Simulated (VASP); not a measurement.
# Zr2N (P4_2/mnm) in VASP: further runs

Runs on Zr2N. Level: PBEsol. Tasks: relaxation of cell and atoms, relaxation of shape and atoms at fixed volume.

Program: VASP 6.6.1. These are calculated values, not measurements. Logs are shortened: lines on timing, memory, paths and dates and some standing lists are left out, and cuts for length are marked.

## 1. The cell of the first run

Symmetry: P4_2/mnm, No. 136, tetragonal system. Conventional cell: a = 5.413 Å, b = 5.413 Å, c = 3.308 Å, α = 90.00°, β = 90.00°, γ = 90.00°. Within 3.0 Å of Zr (site symmetry m2m) lie 3 N at 2.27 Å. N (site symmetry mmm) has 6 Zr at 2.27 Å within 3.0 Å.

## 2. Relaxation of cell and atoms, PBEsol

Input file INCAR:

```
SYSTEM = Zr2N
PREC = Accurate
ENCUT = 600
EDIFF = 1E-6
ISMEAR = 0
SIGMA = 0.1
LREAL = .False.
LASPH = .True.
NELM = 60
ALGO = Normal
ISIF = 3
LWAVE = .False.
LCHARG = .False.
GGA = PS
IBRION = 2
NSW = 100
EDIFFG = -0.005
```

Input file KPOINTS:

```
regular mesh
0
Gamma
  8 8 10
  0 0 0
```

Input file POSCAR:

```
Zr2N
1.0
    5.4130027300      0.0000000000      0.0000000000
    0.0000000000      5.4130027300      0.0000000000
    0.0000000000      0.0000000000      3.3077891900
Zr N
4 2
Direct
    0.2961254600      0.2961254600      0.0000000000
    0.7038745400      0.7038745400      0.0000000000
    0.7961254600      0.2038745400      0.5000000000
    0.2038745400      0.7961254600      0.5000000000
    0.0000000000      0.0000000000      0.0000000000
    0.5000000000      0.5000000000      0.5000000000
```

Potentials or basis: VASP PAW PBE potentials, release 64 (Zr_sv, N).

Run with:

```
$ cat potpaw_PBE.64/Zr_sv/POTCAR potpaw_PBE.64/N/POTCAR > POTCAR
$ mpirun -np 1 vasp_std > vasp.out
```

OUTCAR:

```text
SYSTEM = Zr2N
   PREC = Accurate
   ENCUT = 600
   EDIFF = 1E-6
   ISMEAR = 0
   LREAL = .False.
   LASPH = .True.
   NELM = 60
   ISIF = 3
   GGA = PS
   IBRION = 2
   NSW = 100
   EDIFFG = -0.005

 ion  position               nearest neighbor table
   1  0.296  0.296  0.000-   5 2.27   6 2.27   6 2.27   2 3.12   4 3.21   3 3.21   4 3.21   3 3.21
                             4 3.21   4 3.21   3 3.21   3 3.21   2 3.89   2 3.89
   2  0.704  0.704  0.000-   5 2.27   6 2.27   6 2.27   1 3.12   4 3.21   3 3.21   4 3.21   3 3.21
                             3 3.21   3 3.21   4 3.21   4 3.21   1 3.89   1 3.89
   3  0.796  0.204  0.500-   6 2.27   5 2.27   5 2.27   4 3.12   1 3.21   1 3.21   2 3.21   2 3.21
                             2 3.21   2 3.21   1 3.21   1 3.21   4 3.89   4 3.89
   4  0.204  0.796  0.500-   6 2.27   5 2.27   5 2.27   3 3.12   1 3.21   1 3.21   2 3.21   2 3.21
                             1 3.21   1 3.21   2 3.21   2 3.21   3 3.89   3 3.89
   5  0.000  0.000  0.000-   1 2.27   2 2.27   3 2.27   4 2.27   3 2.27   4 2.27
   6  0.500  0.500  0.500-   3 2.27   4 2.27   1 2.27   2 2.27   1 2.27   2 2.27

  LATTYP: Found a simple tetragonal cell.
 ALAT       =     5.4130027300
 C/A-ratio  =     0.6110821211

  Lattice vectors:

 A1 = (   5.4130027300,   0.0000000000,   0.0000000000)
 A2 = (   0.0000000000,   5.4130027300,   0.0000000000)
 A3 = (   0.0000000000,   0.0000000000,   3.3077891900)

Analysis of symmetry for initial positions (statically):
=====================================================================
 Subroutine PRICEL returns:
 Original cell was already a primitive cell.

 Routine SETGRP: Setting up the symmetry group for a
 simple tetragonal supercell.

 Subroutine GETGRP returns: Found 16 space group operations
 (whereof  8 operations were pure point group operations)
 out of a pool of 16 trial point group operations.

The static configuration has the point symmetry D_2h.
 The point group associated with its full space group is D_4h.

Analysis of symmetry for dynamics (positions and initial velocities):
=====================================================================
 Subroutine PRICEL returns:
 Original cell was already a primitive cell.

 Routine SETGRP: Setting up the symmetry group for a
 simple tetragonal supercell.

 Subroutine GETGRP returns: Found 16 space group operations
 (whereof  8 operations were pure point group operations)
 out of a pool of 16 trial point group operations.

The dynamic configuration has the point symmetry D_2h.
 The point group associated with its full space group is D_4h.

 Subroutine INISYM returns: Found 16 space group operations
 (whereof  8 operations are pure point group operations),
 and found     1 'primitive' translations

----------------------------------------------------------------------------------------

                                     Primitive cell

  volume of cell :      96.9202

  direct lattice vectors                    reciprocal lattice vectors
     5.413002730  0.000000000  0.000000000     0.184740347  0.000000000  0.000000000
     0.000000000  5.413002730  0.000000000     0.000000000  0.184740347  0.000000000
     0.000000000  0.000000000  3.307789190     0.000000000  0.000000000  0.302316727

  length of vectors
     5.413002730  5.413002730  3.307789190     0.184740347  0.184740347  0.302316727

  position of ions in fractional coordinates (direct lattice)
     0.296125460  0.296125460  0.000000000
     0.703874540  0.703874540  0.000000000
     0.796125460  0.203874540  0.500000000
     0.203874540  0.796125460  0.500000000
     0.000000000  0.000000000  0.000000000
     0.500000000  0.500000000  0.500000000

  ion indices of the primitive-cell ions
   primitive index   ion index
                 1           1
                 2           2
                 3           3
                 4           4
                 5           5
                 6           6

----------------------------------------------------------------------------------------

 KPOINTS: regular mesh

Automatic generation of k-mesh.
 Grid dimensions read from file:
 generate k-points for:    8    8   10

 Generating k-lattice:

  Cartesian coordinates                     Fractional coordinates (reciprocal lattice)
     0.023092543  0.000000000  0.000000000     0.125000000  0.000000000  0.000000000
     0.000000000  0.023092543  0.000000000     0.000000000  0.125000000  0.000000000
     0.000000000  0.000000000  0.030231673     0.000000000  0.000000000  0.100000000

  Length of vectors
     0.023092543  0.023092543  0.030231673

  Shift w.r.t. Gamma in fractional coordinates (k-lattice)
     0.000000000  0.000000000  0.000000000

 Subroutine IBZKPT returns following result:
 ===========================================

 Found     90 irreducible k-points:

 Following reciprocal coordinates:
            Coordinates               Weight
  0.000000  0.000000  0.000000      1.000000
  0.125000  0.000000  0.000000      4.000000
  0.250000  0.000000  0.000000      4.000000
  0.375000  0.000000  0.000000      4.000000
  0.500000  0.000000  0.000000      2.000000
  0.125000  0.125000  0.000000      4.000000
[... 16 lines left out ...]
  0.375000  0.125000  0.100000     16.000000
  0.500000  0.125000  0.100000      8.000000
 [... further k-points ...]
   k-points           NKPTS =     90   k-points in BZ     NKDIM =     90   number of bands    NBANDS=     34
   number of dos      NEDOS =    301   number of ions     NIONS =      6
   total plane-waves  NPLWV =  64512
   dimension x,y,z NGX =    48 NGY =   48 NGZ =   28
   dimension x,y,z NGXF=    96 NGYF=   96 NGZF=   56
   ions per type =               4   2
   NGX,Y,Z   is equivalent  to a cutoff of  14.74, 14.74, 14.07 a.u.
   NGXF,Y,Z  is equivalent  to a cutoff of  29.48, 29.48, 28.14 a.u.
 SYSTEM =  Zr2N
   PREC   = accura    normal or accurate (medium, high low for compatibility)
   ISTART =      0    job   : 0-new  1-cont  2-samecut
   ICHARG =      2    charge: 1-file 2-atom 10-const
   ISPIN  =      1    spin polarized calculation?
   LNONCOLLINEAR =      F non collinear calculations
   LSORBIT =      F    spin-orbit coupling
   LASPH  =      T    aspherical Exc in radial PAW
   ENCUT  =  600.0 eV  44.10 Ry    6.64 a.u.  10.81 10.81  6.61*2*pi/ulx,y,z
   NELM   =     60;   NELMIN=  2; NELMDL= -5     # of ELM steps
   EDIFF  = 0.1E-05   stopping-criterion for ELM
   LREAL  =      F    real-space projection
   EDIFFG = -.5E-02   stopping-criterion for IOM
   NSW    =    100    number of steps for IOM
   IBRION =      2    ionic relax: 0-MD 1-quasi-New 2-CG
   NFREE  =      1    steps in history (QN), initial steepest desc. (CG)
   ISIF   =      3    stress and relaxation
   ISYM   =      2    0-nonsym 1-usesym 2-fastsym
   POTIM  = 0.5000    time-step for ionic-motion
   TEBEG  =    0.0;   TEEND  =   0.0 temperature during run
   PSTRESS=    0.0 pullay stress
   NELECT =      58.0000    total number of electrons
   NUPDOWN=      -1.0000    fix difference up-down
   EMIN   =  10.00;   EMAX   =-10.00  energy-range for DOS
   EFERMI =   0.00;   METHOD = LEGACY
   ISMEAR =     0;   SIGMA  =   0.10  broadening in eV -4-tet -1-fermi 0-gaus
   EFERMI_NEDOS =   21; number of points for ismear=-14 and -15
   IALGO  =     38    algorithm
   IMIX   =      4    mixing-type and parameters
     AMIX     =   0.40;   BMIX     =  1.00
     AMIX_MAG =   1.60;   BMIX_MAG =  1.00
  volume/ion in A,a.u.               =      16.15       109.01
  Fermi-wavevector in a.u.,A,eV,Ry     =   1.379577  2.607023 25.895066  1.903234
  Thomas-Fermi vector in A             =   2.504534
   LORBIT       =      0    0 simple, 1 ext, 2 COOP (PROOUT), +10 PAW based schemes
   GGA     = PS    functional components
   LHFCALC =     F    Hartree Fock is set to
   AEXX    =    0.0000 exact exchange contribution
   IVDW    =     0    specifies the selected vdW correction
   LEPSILON=     F    determine dielectric tensor
   LRPA    =     F    only Hartree local field effects (RPA)
 conjugate gradient relaxation of ions
 non-spin polarized calculation
 Gauss-broadening in eV      SIGMA  =   0.10
  energy-cutoff  :      600.00
  volume of cell :       96.92
 maximum number of plane-waves:      3265
 NGX is ok and might be reduce to    48

--------------------------------------- Ionic step        1  -------------------------------------------

 number of electron      58.0000000 magnetization

 Free energy of the ion-electron system (eV)
  ---------------------------------------------------
  ext. energy  EPLUGINS =         0.00000000
  ---------------------------------------------------
  free energy    TOTEN  =       -61.78813374 eV

  energy without entropy =      -61.77495199  energy(sigma->0) =      -61.78154287

------------------------ aborting loop because EDIFF is reached ----------------------------------------

  FORCE on cell =-STRESS in cart. coord.  units (eV):
  Direction    XX          YY          ZZ          XY          YZ          ZX
  --------------------------------------------------------------------------------------
  -------------------------------------------------------------------------------------
  Total       -2.6566728     -2.6566728     -3.2219350     -0.0000000      0.0000000      0.0000000
  in kB      -43.9171685    -43.9171685    -53.2614573     -0.0000000      0.0000000      0.0000000
  external PRESSURE =     -47.0319314 kB  Pullay stress =       0.0000000 kB
[... 25 lines left out ...]
  energy  without entropy=      -61.7749519943  energy(sigma->0) =      -61.78154287

--------------------------------------- Ionic step        2  -------------------------------------------

 number of electron      57.9999999 magnetization

 E-fermi :  10.3644     XC(G=0): -12.1710

 val. band max:       10.3629105000   @ k =   0.3750   0.3750   0.2000
 cond. band min:      10.3836861773   @ k =   0.1250   0.1250   0.2000
 fundamental gap:      0.0207756774
 Fermi energy:        10.3643894200

 k-point     1 :       0.0000    0.0000    0.0000
  band No.  band energies     occupation
      1     -38.0459      2.00000
      2     -37.8576      2.00000
      3     -37.8576      2.00000
      4     -37.7806      2.00000
      5     -17.2427      2.00000
      6     -16.4792      2.00000
[... 996 lines left out ...]
  energy  without entropy=      -61.8124714360  energy(sigma->0) =      -61.81904867

--------------------------------------- Ionic step        5  -------------------------------------------

 number of electron      57.9999999 magnetization

 Free energy of the ion-electron system (eV)
  ---------------------------------------------------
  ext. energy  EPLUGINS =         0.00000000
  ---------------------------------------------------
  free energy    TOTEN  =       -61.82567774 eV

  energy without entropy =      -61.81256948  energy(sigma->0) =      -61.81912361

 E-fermi :   9.8466     XC(G=0): -11.9577

 val. band max:        9.8388200959   @ k =   0.2500   0.2500   0.2000
 cond. band min:       9.8502010138   @ k =   0.3750   0.3750   0.2000
 fundamental gap:      0.0113809179
 Fermi energy:         9.8466138262

 k-point     1 :       0.0000    0.0000    0.0000
  band No.  band energies     occupation
      1     -38.6761      2.00000
      2     -38.5198      2.00000
      3     -38.5198      2.00000
      4     -38.4551      2.00000
      5     -17.6995      2.00000
      6     -17.0527      2.00000
[... 912 lines left out ...]
  FREE ENERGIE OF THE ION-ELECTRON SYSTEM (eV)
  ---------------------------------------------------
  free  energy   TOTEN  =       -61.8256777395 eV

  energy  without entropy=      -61.8125694782  energy(sigma->0) =      -61.81912361

 reached required accuracy - stopping structural energy minimisation
```

Run time: 11 min. Hardware: 1 thread of Intel Xeon Platinum 8488C (Sapphire Rapids), shared host; peak memory 0.45 GiB.

Results:

| Item | Value |
| --- | --- |
| Free energy | -61.8257 eV |
| Relaxed volume | 15.74 Å³/atom |
| Relaxed cell | a = 5.371 Å, b = 5.371 Å, c = 3.273 Å, α = 90.00°, β = 90.00°, γ = 90.00° |
| Space group after relaxing (to 0.1 Å) | P4_2/mnm (No. 136) |
| Energy gained by relaxing | 6.3 meV/atom |
| Ionic steps | 5 |
| Pressure after relaxing | 0.0 GPa |
| Band gap on the k mesh | zero (bands 29 and 30 overlap by 2.59 eV) |

Step by step:
```tsv
step	energy change (eV)	largest force (eV/Å)	pressure (GPa)	volume (Å³)
1	0.0000	0.0586	-4.70	96.92
2	0.0741	0.1468	9.12	90.42
3	-0.0375	0.0061	-0.05	94.48
4	-0.0375	0.0074	0.04	94.43
5	-0.0375	0.0010	0.03	94.44
```

Final structure:
```yaml
crystal:
  lattice:
    - [5.37136, 0.00000, 0.00000]
    - [0.00000, 5.37136, 0.00000]
    - [0.00000, 0.00000, 3.27320]
  atoms:
    - { symbol: Zr, position: [0.29622, 0.29622, 0.00000] }
    - { symbol: Zr, position: [0.70378, 0.70378, 0.00000] }
    - { symbol: Zr, position: [0.79622, 0.20378, 0.50000] }
    - { symbol: Zr, position: [0.20378, 0.79622, 0.50000] }
    - { symbol: N, position: [0.00000, 0.00000, 0.00000] }
    - { symbol: N, position: [0.50000, 0.50000, 0.50000] }
```

Levels at points of the mesh, in eV from the Fermi level:
| k point | band 26 | band 27 | band 28 | band 29 | band 30 | band 31 | band 32 | band 33 |
| --- | --- | --- | --- | --- | --- | --- | --- | --- |
| (0.00, 0.00, 0.00) | -1.99 | 0.37 | 0.57 | 0.78 | 1.05 | 1.05 | 1.29 | 1.41 |
| (0.50, 0.00, 0.00) | -1.99 | -0.97 | -0.97 | 1.47 | 1.47 | 1.54 | 1.54 | 1.77 |
| (0.50, 0.50, 0.00) | -1.47 | -1.10 | -1.10 | 0.95 | 0.95 | 1.36 | 1.36 | 1.65 |
| (0.00, 0.00, 0.50) | -1.14 | -1.13 | -1.13 | -1.12 | -1.12 | 1.96 | 1.96 | 3.14 |
| (0.50, 0.00, 0.50) | -1.82 | -0.86 | -0.86 | -0.75 | -0.75 | 1.55 | 1.55 | 3.42 |
| (0.50, 0.50, 0.50) | -1.52 | -0.93 | -0.93 | -0.22 | -0.22 | 1.19 | 1.19 | 2.70 |

Caveat: the PAW data sets were made with another functional, which shifts forces and pressure a little.

## 3. Relaxation of cell and atoms, PBEsol

INCAR is that of step 2.

KPOINTS is that of step 2.

POSCAR is that of step 2.

Potentials or basis: VASP PAW PBE potentials, release 64 (Zr_sv, N).

Run with:

```
$ cat potpaw_PBE.64/Zr_sv/POTCAR potpaw_PBE.64/N/POTCAR > POTCAR
$ mpirun -np 1 vasp_std > vasp.out
```

Run time: 16 min. Hardware: 1 thread of Intel Xeon Platinum 8488C (Sapphire Rapids), shared host; peak memory 0.45 GiB.

It converged, with:

| Property | Result |
| --- | --- |
| Free energy | -61.8257 eV |
| Relaxed volume | 15.74 Å³/atom |
| Relaxed cell | a = 5.371 Å, b = 5.371 Å, c = 3.273 Å, α = 90.00°, β = 90.00°, γ = 90.00° |
| Space group after relaxing (to 0.1 Å) | P4_2/mnm (No. 136) |
| Energy gained by relaxing | 6.3 meV/atom |
| Ionic steps | 5 |
| Pressure after relaxing | 0.0 GPa |
| Band gap on the k mesh | zero (bands 29 and 30 overlap by 2.59 eV) |

The path:
| step | energy change (eV) | largest force (eV/Å) | pressure (GPa) | volume (Å³) |
| --- | --- | --- | --- | --- |
| 1 | 0.0000 | 0.0586 | -4.70 | 96.92 |
| 2 | 0.0741 | 0.1468 | 9.12 | 90.42 |
| 3 | -0.0375 | 0.0061 | -0.05 | 94.48 |
| 4 | -0.0375 | 0.0074 | 0.04 | 94.43 |
| 5 | -0.0375 | 0.0010 | 0.03 | 94.44 |

Final structure:
```
Zr N
1.0
     5.37136    0.00000    0.00000
     0.00000    5.37136    0.00000
     0.00000    0.00000    3.27320
Zr N
4 2
Direct
  0.29622 0.29622 0.00000
  0.70378 0.70378 0.00000
  0.79622 0.20378 0.50000
  0.20378 0.79622 0.50000
  0.00000 0.00000 0.00000
  0.50000 0.50000 0.50000
```

Levels at points of the mesh, in eV from the Fermi level:
| k point | band 25 | band 26 | band 27 | band 28 | band 29 | band 30 | band 31 | band 32 | band 33 | band 34 |
| --- | --- | --- | --- | --- | --- | --- | --- | --- | --- | --- |
| (0.00, 0.00, 0.00) | -3.29 | -1.99 | 0.37 | 0.57 | 0.78 | 1.05 | 1.05 | 1.29 | 1.41 | 1.41 |
| (0.50, 0.00, 0.00) | -1.99 | -1.99 | -0.97 | -0.97 | 1.47 | 1.47 | 1.54 | 1.54 | 1.77 | 1.77 |
| (0.50, 0.50, 0.00) | -1.47 | -1.47 | -1.10 | -1.10 | 0.95 | 0.95 | 1.36 | 1.36 | 1.65 | 1.65 |
| (0.00, 0.00, 0.50) | -1.14 | -1.14 | -1.13 | -1.13 | -1.12 | -1.12 | 1.96 | 1.96 | 3.14 | 3.14 |
| (0.50, 0.00, 0.50) | -1.82 | -1.82 | -0.86 | -0.86 | -0.75 | -0.75 | 1.55 | 1.55 | 3.42 | 3.42 |
| (0.50, 0.50, 0.50) | -1.52 | -1.52 | -0.93 | -0.93 | -0.22 | -0.22 | 1.19 | 1.19 | 2.70 | 2.70 |

Caveat: the PAW data sets were made with another functional, which shifts forces and pressure a little.

(Continued in part 2 of 2.)

The gap in the log of VASP goes by the Fermi energy; the results here count the filled bands.